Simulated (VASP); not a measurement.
# Ga3SbAs2 (I-4m2) in VASP: a series of runs

The runs below take Ga3SbAs2 through single point, with PBE.

Program: VASP 6.6.1. These are calculated values, not measurements. Logs are shortened: lines on timing, memory, paths and dates and some standing lists are left out, and cuts for length are marked.

### 1 The cell of the first run

Symmetry: I-4m2, No. 119, tetragonal system. The conventional cell has a = 4.121 Å, b = 4.121 Å, c = 17.455 Å, α = 90.00°, β = 90.00°, γ = 90.00°. Within 3.3 Å of As (site symmetry 2mm) lie 4 Ga at 2.48 Å. Ga (site symmetry -4m2) has 4 As at 2.48 Å within 3.3 Å. Within 3.3 Å of Ga (site symmetry 2mm) lie 2 As at 2.48 Å and 2 Sb at 2.61 Å. Within 3.4 Å of Sb (site symmetry -4m2) lie 4 Ga at 2.61 Å.

### 2 Single point, PBE

The input, INCAR:

```
ALGO = Normal ; EDIFF = 1E-7
ENCUT = 520 ; GGA = PE
ISIF = 2 ; ISMEAR = -1
LASPH = T ; LCHARG = T
LELF = T ; LREAL = F
LVHAR = T ; LWAVE = F
NBANDS = 36 ; NELM = 100
PREC = Accurate ; SIGMA = 0.02
```

The input, KPOINTS:

```
k-points
0
Gamma
  8 8 8
```

The input, POSCAR:

```
Ga3SbAs2
1.0
   -2.0606214411      2.0606214411      8.7275847538
    2.0606214411     -2.0606214411      8.7275847538
    2.0606214411      2.0606214411     -8.7275847538
As Ga Sb
2 3 1
Direct
    0.1707568464      0.1707568464      0.0000000000
    0.8292431536      0.8292431536      0.0000000000
    0.7500000000      0.2500000000      0.5000000000
    0.4086565803      0.9086565803      0.5000000000
    0.0913434197      0.5913434197      0.5000000000
    0.5000000000      0.5000000000      0.0000000000
```

Potentials or basis: VASP PAW PBE potentials, release 64 (As, Ga_d, Sb).

Started as:

```bash
$ cat potpaw_PBE.64/As/POTCAR potpaw_PBE.64/Ga_d/POTCAR potpaw_PBE.64/Sb/POTCAR > POTCAR
$ mpirun -np 1 vasp_std > vasp.out
```

OUTCAR:

```text
EDIFF = 1E-7
   ENCUT = 520
   GGA = PE
   ISIF = 2
   ISMEAR = -1
   LASPH = T
   LREAL = F
   NELM = 100
   PREC = Accurate

 ion  position               nearest neighbor table
   1  0.171  0.171  0.000-   3 2.48   3 2.48   5 2.48   5 2.48
   2  0.829  0.829  0.000-   3 2.48   3 2.48   4 2.48   4 2.48
   3  0.750  0.250  0.500-   2 2.48   1 2.48   2 2.48   1 2.48
   4  0.409  0.909  0.500-   2 2.48   2 2.48   6 2.61   6 2.61
   5  0.091  0.591  0.500-   1 2.48   1 2.48   6 2.61   6 2.61
   6  0.500  0.500  0.000-   5 2.61   4 2.61   5 2.61   4 2.61

  LATTYP: Found a body centered tetragonal cell.
 ALAT       =     4.1212428822
 C/A-ratio  =     4.2354139289

  Lattice vectors:

 A1 = (  -2.0606214411,   2.0606214411,   8.7275847538)
 A2 = (   2.0606214411,  -2.0606214411,   8.7275847538)
 A3 = (   2.0606214411,   2.0606214411,  -8.7275847538)

Analysis of symmetry for initial positions (statically):
=====================================================================
 Subroutine PRICEL returns:
 Original cell was already a primitive cell.

 Routine SETGRP: Setting up the symmetry group for a
 body centered tetragonal supercell.

 Subroutine GETGRP returns: Found  8 space group operations
 (whereof  8 operations were pure point group operations)
 out of a pool of 16 trial point group operations.

The static configuration has the point symmetry D_2d.

Analysis of symmetry for dynamics (positions and initial velocities):
=====================================================================
 Subroutine PRICEL returns:
 Original cell was already a primitive cell.

 Routine SETGRP: Setting up the symmetry group for a
 body centered tetragonal supercell.

 Subroutine GETGRP returns: Found  8 space group operations
 (whereof  8 operations were pure point group operations)
 out of a pool of 16 trial point group operations.

The dynamic configuration has the point symmetry D_2d.

 Subroutine INISYM returns: Found  8 space group operations
 (whereof  8 operations are pure point group operations),
 and found     1 'primitive' translations

----------------------------------------------------------------------------------------

                                     Primitive cell

  volume of cell :     148.2349
[... 96 lines left out ...]
   NELM   =    100;   NELMIN=  2; NELMDL= -5     # of ELM steps
   EDIFF  = 0.1E-06   stopping-criterion for ELM
   LREAL  =      F    real-space projection
   EDIFFG = 0.1E-05   stopping-criterion for IOM
   NSW    =      0    number of steps for IOM
   IBRION =     -1    ionic relax: 0-MD 1-quasi-New 2-CG
   NFREE  =      0    steps in history (QN), initial steepest desc. (CG)
   ISIF   =      2    stress and relaxation
   ISYM   =      2    0-nonsym 1-usesym 2-fastsym
   POTIM  = 0.5000    time-step for ionic-motion
   TEBEG  =    0.0;   TEEND  =   0.0 temperature during run
   PSTRESS=    0.0 pullay stress
   NELECT =      54.0000    total number of electrons
   NUPDOWN=      -1.0000    fix difference up-down
   EMIN   =  10.00;   EMAX   =-10.00  energy-range for DOS
   EFERMI =   0.00;   METHOD = LEGACY
   ISMEAR =    -1;   SIGMA  =   0.02  broadening in eV -4-tet -1-fermi 0-gaus
   EFERMI_NEDOS =   21; number of points for ismear=-14 and -15
   IALGO  =     38    algorithm
   IMIX   =      4    mixing-type and parameters
     AMIX     =   0.40;   BMIX     =  1.00
     AMIX_MAG =   1.60;   BMIX_MAG =  1.00
  volume/ion in A,a.u.               =      24.71       166.72
  Fermi-wavevector in a.u.,A,eV,Ry     =   1.169201  2.209470 18.599592  1.367031
  Thomas-Fermi vector in A             =   2.305677
   LORBIT       =      0    0 simple, 1 ext, 2 COOP (PROOUT), +10 PAW based schemes
   GGA     = PE    functional components
   LHFCALC =     F    Hartree Fock is set to
   AEXX    =    0.0000 exact exchange contribution
   IVDW    =     0    specifies the selected vdW correction
   LEPSILON=     F    determine dielectric tensor
   LRPA    =     F    only Hartree local field effects (RPA)
 non-spin polarized calculation
  energy-cutoff  :      520.00
  volume of cell :      148.23
 maximum number of plane-waves:      4025
 NGX is ok and might be reduce to    70
   NGX = 35   NGY = 35   NGZ = 35

 number of electron      54.0000003 magnetization

 Free energy of the ion-electron system (eV)
  ---------------------------------------------------
  ext. energy  EPLUGINS =         0.00000000
  ---------------------------------------------------
  free energy    TOTEN  =       -23.71655740 eV

  energy without entropy =      -23.71639573  energy(sigma->0) =      -23.71647656

 E-fermi :   4.3692     XC(G=0):  -9.3854

 val. band max:        4.3412458668   @ k =   0.0000   0.0000   0.0000
 cond. band min:       4.3725776492   @ k =   0.0000   0.0000   0.0000
 fundamental gap:      0.0313317824
 Fermi energy:         4.3691858122

 k-point     1 :       0.0000    0.0000    0.0000
  band No.  band energies     occupation
      1     -10.7560      2.00000
      2     -10.6818      2.00000
      3     -10.6818      2.00000
      4     -10.6704      2.00000
      5     -10.6452      2.00000
      6     -10.6326      2.00000
[... 925 lines left out ...]
     35       9.9917      0.00000
     36      10.7161      0.00000

 [... further k-points ...]

------------------------ aborting loop because EDIFF is reached ----------------------------------------

  FORCE on cell =-STRESS in cart. coord.  units (eV):
  Direction    XX          YY          ZZ          XY          YZ          ZX
  --------------------------------------------------------------------------------------
  -------------------------------------------------------------------------------------
  Total        2.3922504      2.3922504      2.4020135      0.0000000     -0.0000000      0.0000000
  in kB       25.8563205     25.8563205     25.9618436      0.0000000     -0.0000000      0.0000000
  external PRESSURE =      25.8914949 kB  Pullay stress =       0.0000000 kB

 VOLUME and BASIS-vectors are now :
 -----------------------------------------------------------------------------
  energy-cutoff  :      520.00
  volume of cell :      148.23
      direct lattice vectors                 reciprocal lattice vectors
    -2.060621441  2.060621441  8.727584754     0.000000000  0.242645248  0.057289618
     2.060621441 -2.060621441  8.727584754     0.242645248  0.000000000  0.057289618
     2.060621441  2.060621441 -8.727584754     0.242645248  0.242645248  0.000000000

 POSITION                                       TOTAL-FORCE (eV/Angst)
 -----------------------------------------------------------------------------------
      0.00000      0.00000      2.98059        -0.000000      0.000000     -0.012085
      0.00000      0.00000     14.47458        -0.000000      0.000000      0.012085
      0.00000      2.06062      4.36379         0.000000     -0.000000     -0.000000
      2.06062      0.00000      7.13317         0.000000     -0.000000     -0.009393
      2.06062      0.00000      1.59441         0.000000     -0.000000      0.009393
      0.00000      0.00000      8.72758         0.000000     -0.000000     -0.000000
 -----------------------------------------------------------------------------------
    total drift:                               -0.000002      0.000002      0.000000

  FREE ENERGIE OF THE ION-ELECTRON SYSTEM (eV)
  ---------------------------------------------------
  free  energy   TOTEN  =       -23.7165573967 eV

  energy  without entropy=      -23.7163957325  energy(sigma->0) =      -23.71647656
```

Run time: 42 min. Hardware: 1 thread of Oxide Virtual Turin-like, shared host; peak memory 0.82 GiB.

Results:

* Free energy: -23.7166 eV
* Pressure: 2.6 GPa
* Largest force: 0.012 eV/Å
* Band gap on the k mesh: 0.03 eV

Forces in eV/Å, atoms in the order of the input:
```
As   0.000  0.000 -0.012
As   0.000  0.000  0.012
Ga   0.000  0.000  0.000
Ga   0.000  0.000 -0.009
Ga   0.000  0.000  0.009
Sb   0.000  0.000  0.000
```

Caveat: semilocal functionals underestimate gaps, and a narrow one can read as zero; spin-orbit coupling is left out, which moves the levels of the heavy elements.

### 3 Single point, PBE

This run uses another cell than the first one, of 25.74 Å³/atom.

The input, INCAR:

```
SYSTEM = Ga3SbAs2
  ALGO = Normal
  EDIFF = 1E-6
  ENCUT = 520
  GGA = PE
  ISIF = 2
  ISMEAR = -1
  LASPH = .TRUE.
  LCHARG = .FALSE.
  LREAL = .FALSE.
  LWAVE = .FALSE.
  NBANDS = 36
  NELM = 80
  PREC = Accurate
  SIGMA = 0.02
```

The input, KPOINTS:

```
k-points
0
G
  8 8 8
  0 0 0
```

The input, POSCAR:

```
Ga3SbAs2
1.0
   -2.0885637976      2.0885637976      8.8498927203
    2.0885637976     -2.0885637976      8.8498927203
    2.0885637976      2.0885637976     -8.8498927203
As Ga Sb
2 3 1
Direct
    0.1706501810      0.1706501810      0.0000000000
    0.8293498190      0.8293498190      0.0000000000
    0.7500000000      0.2500000000      0.5000000000
    0.4087821284      0.9087821284      0.5000000000
    0.0912178716      0.5912178716      0.5000000000
    0.5000000000      0.5000000000      0.0000000000
```

Potentials or basis: VASP PAW PBE potentials, release 64 (As, Ga_d, Sb).

Started as:

```bash
$ cat potpaw_PBE.64/As/POTCAR potpaw_PBE.64/Ga_d/POTCAR potpaw_PBE.64/Sb/POTCAR > POTCAR
$ mpirun -np 1 vasp_std > vasp.out
```

It took 32 min on 1 thread of Oxide Virtual Turin-like, shared host; peak memory 0.82 GiB.

It converged, with:

```yaml
Free_energy: -23.7677 eV
Pressure: 0.1 GPa
Largest_force: 0.005 eV/Å
Band_gap_on_the_k_mesh: zero (filled and empty bands touch)
```

Forces on the atoms (eV/Å):
```
As   0.000  0.000 -0.001
As   0.000  0.000  0.001
Ga   0.000  0.000  0.000
Ga   0.000  0.000  0.005
Ga   0.000  0.000 -0.005
Sb   0.000  0.000  0.000
```

Levels at points of the mesh, in eV from the Fermi level:
```csv
k point,band 25,band 26,band 27,band 28,band 29,band 30
"(0.00, 0.00, 0.00)",-0.23,-0.12,-0.01,-0.01,1.22,1.33
"(0.50, 0.00, 0.00)",-1.52,-1.17,-0.57,0.47,1.69,2.31
"(0.50, 0.50, 0.00)",-3.03,-2.57,-2.52,1.30,1.37,2.78
"(0.50, 0.50, 0.50)",-1.33,-0.67,-0.67,1.21,1.33,1.78
```

Caveat: semilocal functionals underestimate gaps, and a narrow one can read as zero; spin-orbit coupling is left out, which moves the levels of the heavy elements.

The gap in the log of VASP goes by the Fermi energy; the results here count the filled bands.